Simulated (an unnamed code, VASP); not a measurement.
**One calculation of Se, two programs**

```
Se
1.0
     4.35517    0.06533    0.06533
    -2.12101    3.73902    0.02391
     0.07424    0.07424    4.94945
Se
3
Direct
  0.21700 0.00000 0.16667
  0.00000 0.21700 0.83333
  0.78300 0.78300 0.50000
```

Change from the starting cell: equal xy, yz and zx shear strains of +3 %.

Alike in both runs: task single point; functional LDA; k mesh 8 × 8 × 6; occupations fermi-dirac, width 0.03 eV; no spin polarisation.

|  | VASP | unnamed code |
| --- | --- | --- |
| version | VASP 6.6.1 | unnamed code |
| potentials or method | VASP PAW LDA potentials, release 64 (Se), cutoff 520 eV | all-electron LAPW, scalar-relativistic |

|  | VASP | unnamed code | unnamed code less VASP |
| --- | --- | --- | --- |
| pressure (GPa) | 1.7 | 1.5 | -0.26 |
| traceless stress, the component that is largest in VASP (GPa) | 1.56 | 1.43 | -0.123 |
| rms of the force components (eV/Å) | 0.619 | 0.582 | -0.0364 |

LDA's correlation is that of Perdew and Zunger in VASP and of Perdew and Wang (1992) in the unnamed code. Atom by atom the forces differ by 0.038 eV/Å (rms over components). The unnamed code ran all-electron here, and VASP with PAW potentials.

Time and hardware:

|  | VASP | unnamed code |
| --- | --- | --- |
| wall time | not given | 8.8 min |
| run on | 1 core | 1 thread |
| processor | Intel Xeon Platinum 8259CL (Skylake/Cascade Lake) | Arm Neoverse V1 |
| launch command | `mpirun -np 1 vasp_std > vasp.out` | `dft run input.yaml --threads 1 --pin off --max-ram 6144MiB --backend cpu --events-out ev --progress --plain --runs-dir out` |

Each time is that of a single run on a shared host, so it is rough. A time includes anything else that the run computed. The unnamed code was a development build.
